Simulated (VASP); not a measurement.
# Cd (P6_3/mmc) in VASP: notebook, part 2 of 2

VASP 6.6.1. Earlier steps stand in the parts before.

**3. Single point, r2SCAN (biaxial strain in the a-b plane: +2.0 %)**

The input, POSCAR:

```
Cd
1.0
    3.0210196938      0.0000000000      0.0000000000
   -1.5105098469      2.6162798001      0.0000000000
    0.0000000000      0.0000000000      5.7274609164
Cd
2
Direct
    0.3333333333      0.6666666667      0.2500000000
    0.6666666667      0.3333333333      0.7500000000
```

The input, INCAR.step1:

```
PREC = Accurate ; ENCUT = 520
ISMEAR = 0 ; SIGMA = 0.1
LREAL = False ; LASPH = True
NELM = 80 ; NBANDS = 19
GGA = PE ; ALGO = Normal
EDIFF = 1E-4 ; LWAVE = True
LCHARG = False
```

The input, INCAR.step2:

```
PREC = Accurate ; ENCUT = 520
EDIFF = 1E-6 ; ISMEAR = 0
SIGMA = 0.1 ; LREAL = False
LASPH = True ; NELM = 80
ALGO = Normal ; ISIF = 2
LWAVE = False ; LCHARG = False
METAGGA = R2SCAN ; LMIXTAU = True
NBANDS = 19 ; ISTART = 1
```

The input, KPOINTS:

```
Automatic mesh
0
Gamma
  24 24 10
```

Potentials or basis: VASP PAW PBE potentials, release 64 (Cd).

The run is started by

```bash
cat potpaw_PBE.64/Cd/POTCAR > POTCAR
cp INCAR.step1 INCAR
mpirun -np 1 vasp_std > vasp.out
cp INCAR.step2 INCAR
mpirun -np 1 vasp_std > vasp.out
```

Run time: 15 min. Hardware: 1 thread of Intel Xeon 8259CL, shared host; peak memory 0.37 GiB.

The run converged. Its results:

```yaml
Free_energy: -40.1919 eV
Pressure: -1.7 GPa
Band_gap_on_the_k_mesh: zero (bands 12 and 13 overlap by 4.31 eV)
```

Stress tensor (GPa, compression positive):
```
-2.23  0.00  0.00
 0.00 -2.23  0.00
 0.00  0.00 -0.54
```

Levels at points of the mesh, in eV from the Fermi level:
| k point | band 8 | band 9 | band 10 | band 11 | band 12 | band 13 | band 14 | band 15 | band 16 | band 17 |
| --- | --- | --- | --- | --- | --- | --- | --- | --- | --- | --- |
| (0.00, 0.00, 0.00) | -9.12 | -8.90 | -8.90 | -8.90 | -3.29 | -2.90 | 10.55 | 14.83 | 14.98 | 15.20 |
| (0.50, 0.00, 0.00) | -8.93 | -8.62 | -8.60 | -2.31 | -1.88 | 1.93 | 3.08 | 3.17 | 5.38 | 8.67 |
| (0.00, 0.00, 0.50) | -9.00 | -9.00 | -9.00 | -7.42 | -7.42 | 3.65 | 3.65 | 15.23 | 15.23 | 16.17 |
| (0.50, 0.00, 0.50) | -8.91 | -8.61 | -8.61 | -1.52 | -1.52 | 0.06 | 0.06 | 8.23 | 8.23 | 10.26 |

Caveat: the cell differs from its parent crystal (biaxial strain in the a-b plane: +2.0 %); the PAW data sets were made with another functional, which shifts forces and pressure a little.

**4. Single point, r2SCAN (biaxial strain in the a-b plane: +6.0 %, then relaxed in part)**

The input, POSCAR:

```
Cd
1.0
    3.1394910543      0.0000000000      0.0000000000
   -1.5697455272      2.7188790080      0.0000000000
    0.0000000000      0.0000000000      5.1239333564
Cd
2
Direct
    0.3333333333      0.6666666667      0.2500000000
    0.6666666667      0.3333333333      0.7500000000
```

The input, INCAR.step1:

```
  PREC = Accurate
  ENCUT = 520
  ISMEAR = 0
  SIGMA = 0.1
  LREAL = False
  LASPH = True
  NELM = 80
  NBANDS = 19
  GGA = PE
  ALGO = Normal
  EDIFF = 1E-4
  LWAVE = True
  LCHARG = False
```

The input, INCAR.step2:

```
  PREC = Accurate
  ENCUT = 520
  EDIFF = 1E-6
  ISMEAR = 0
  SIGMA = 0.1
  LREAL = False
  LASPH = True
  NELM = 80
  ALGO = Normal
  ISIF = 2
  LWAVE = False
  LCHARG = True
  METAGGA = R2SCAN
  LMIXTAU = True
  LELF = True
  LVHAR = True
  NBANDS = 19
  ISTART = 1
```

The input, KPOINTS:

```
regular mesh
0
Gamma
  24 24 10
```

Potentials or basis: VASP PAW PBE potentials, release 64 (Cd).

The run is started by

```bash
cat potpaw_PBE.64/Cd/POTCAR > POTCAR
cp INCAR.step1 INCAR
mpirun -np 1 vasp_std > vasp.out
cp INCAR.step2 INCAR
mpirun -np 1 vasp_std > vasp.out
```

OUTCAR:

```text
PREC = Accurate
   ENCUT = 520
   EDIFF = 1E-6
   ISMEAR = 0
   LREAL = False
   LASPH = True
   NELM = 80
   ISIF = 2
   METAGGA = R2SCAN
   ISTART = 1

 ion  position               nearest neighbor table
   1  0.333  0.667  0.250-   2 3.14   2 3.14   2 3.14   2 3.14   2 3.14   2 3.14
   2  0.667  0.333  0.750-   1 3.14   1 3.14   1 3.14   1 3.14   1 3.14   1 3.14

  LATTYP: Found a hexagonal cell.
 ALAT       =     3.1394910543
 C/A-ratio  =     1.6320904464

  Lattice vectors:

[... 718 lines left out ...]
------------------------ aborting loop because EDIFF is reached ----------------------------------------

  FORCE on cell =-STRESS in cart. coord.  units (eV):
  Direction    XX          YY          ZZ          XY          YZ          ZX
  --------------------------------------------------------------------------------------
  -------------------------------------------------------------------------------------
  Total       -0.3260053     -0.3260053      0.0748883      0.0000000     -0.0000000      0.0000000
  in kB      -11.9421534    -11.9421534      2.7432929      0.0000000     -0.0000000      0.0000000
  external PRESSURE =      -7.0470047 kB  Pullay stress =       0.0000000 kB

 VOLUME and BASIS-vectors are now :
 -----------------------------------------------------------------------------
  energy-cutoff  :      520.00
  volume of cell :       43.74
      direct lattice vectors                 reciprocal lattice vectors
     3.139491054  0.000000000  0.000000000     0.318522965  0.183899320  0.000000000
    -1.569745527  2.718879008  0.000000000     0.000000000  0.367798639  0.000000000
     0.000000000  0.000000000  5.123933356     0.000000000  0.000000000  0.195162570

 POSITION                                       TOTAL-FORCE (eV/Angst)
 -----------------------------------------------------------------------------------
     -0.00000      1.81259      1.28098         0.000000      0.000000      0.000000
      1.56975      0.90629      3.84295        -0.000000     -0.000000      0.000000
 -----------------------------------------------------------------------------------
    total drift:                               -0.000000      0.000000      0.000000

  FREE ENERGIE OF THE ION-ELECTRON SYSTEM (eV)
  ---------------------------------------------------
  free  energy   TOTEN  =       -40.1531498329 eV

  energy  without entropy=      -40.1499706345  energy(sigma->0) =      -40.15156023
```

It took 5.4 min on 1 thread of Intel Xeon 6975P-C (Granite Rapids), shared host; peak memory 0.35 GiB.

What came out:

```yaml
Free_energy: -40.1531 eV
Pressure: -0.7 GPa
Band_gap_on_the_k_mesh: zero (bands 12 and 13 overlap by 2.89 eV)
```

Caveat: the cell differs from its parent crystal (biaxial strain in the a-b plane: +6.0 %, then relaxed in part); the PAW data sets were made with another functional, which shifts forces and pressure a little.

**5. Single point, r2SCAN (biaxial strain in the a-b plane: +4.0 %, then relaxed in part)**

The input, POSCAR:

```
Cd
1.0
    3.0802553740      0.0000000000      0.0000000000
   -1.5401276870      2.6675794041      0.0000000000
    0.0000000000      0.0000000000      5.3294367407
Cd
2
Direct
    0.3333333333      0.6666666667      0.2500000000
    0.6666666667      0.3333333333      0.7500000000
```

The input, INCAR.step1:

```
SYSTEM = Cd
ALGO = Normal
EDIFF = 1E-4
ENCUT = 520
GGA = PE
ISMEAR = 0
LASPH = .True.
LCHARG = .False.
LREAL = .False.
LWAVE = .True.
NBANDS = 19
NELM = 80
PREC = Accurate
SIGMA = 0.1
```

The input, INCAR.step2:

```
SYSTEM = Cd
ALGO = Normal
EDIFF = 1E-6
ENCUT = 520
ISIF = 2
ISMEAR = 0
ISTART = 1
LASPH = .True.
LCHARG = .False.
LMIXTAU = .True.
LREAL = .False.
LWAVE = .False.
METAGGA = R2SCAN
NBANDS = 19
NELM = 80
PREC = Accurate
SIGMA = 0.1
```

The input, KPOINTS:

```
k-points
0
Gamma
  24 24 10
  0 0 0
```

The run is started by

```bash
cat potpaw_PBE.64/Cd/POTCAR > POTCAR
cp INCAR.step1 INCAR
mpirun -np 1 vasp_std > vasp.out
cp INCAR.step2 INCAR
mpirun -np 1 vasp_std > vasp.out
```

It took 4.9 min on 1 thread of Intel Xeon 6975P-C (Granite Rapids), shared host; peak memory 0.35 GiB.

It converged, with:

| Quantity | Value |
| --- | --- |
| Free energy | -40.1702 eV |
| Pressure | -0.7 GPa |
| Band gap on the k mesh | zero (bands 12 and 13 overlap by 3.74 eV) |

Stress tensor (GPa, compression positive):
```
-1.22  0.00  0.00
 0.00 -1.22  0.00
 0.00  0.00  0.24
```

Levels at points of the mesh, in eV from the Fermi level:
```
           k point  band 8  band 9  band 10  band 11  band 12  band 13  band 14  band 15  band 16  band 17
(0.00, 0.00, 0.00)   -9.35   -9.26    -8.98    -8.98    -2.82    -2.25    13.32    13.92    13.92    14.18
(0.50, 0.00, 0.00)   -8.95   -8.82    -8.78    -2.74    -2.43     2.50     3.12     3.65     5.56     7.67
(0.00, 0.00, 0.50)   -9.12   -9.12    -9.12    -7.55    -7.55     5.26     5.26    14.50    14.50    15.07
(0.50, 0.00, 0.50)   -8.96   -8.80    -8.80    -1.81    -1.81    -0.22    -0.22     9.41     9.41     9.61
```

Caveat: the cell differs from its parent crystal (biaxial strain in the a-b plane: +4.0 %, then relaxed in part); the PAW data sets were made with another functional, which shifts forces and pressure a little.

**6. Overview**

| cell | gap on the mesh (eV) | pressure (GPa) |
| --- | --- | --- |
| a = 3.021, b = 3.021, c = 5.640 Å, angles 90.0, 90.0, 120.0°, 2 atoms | none | -1.1 |
| a = 3.021, b = 3.021, c = 5.727 Å, angles 90.0, 90.0, 120.0°, 2 atoms | none | -1.7 |
| a = 3.139, b = 3.139, c = 5.124 Å, angles 90.0, 90.0, 120.0°, 2 atoms | none | -0.7 |
| a = 3.080, b = 3.080, c = 5.329 Å, angles 90.0, 90.0, 120.0°, 2 atoms | none | -0.7 |

Alike in all rows: task single point; level r2SCAN; potentials or basis VASP PAW PBE potentials, release 64 (Cd); no spin polarisation; k mesh 24 × 24 × 10; cutoff (eV) 520; smearing gaussian 0.1 eV.

Caveats: the PAW data sets were made with another functional, which shifts forces and pressure a little.

Absolute energies hang on the potentials; compare differences alone.
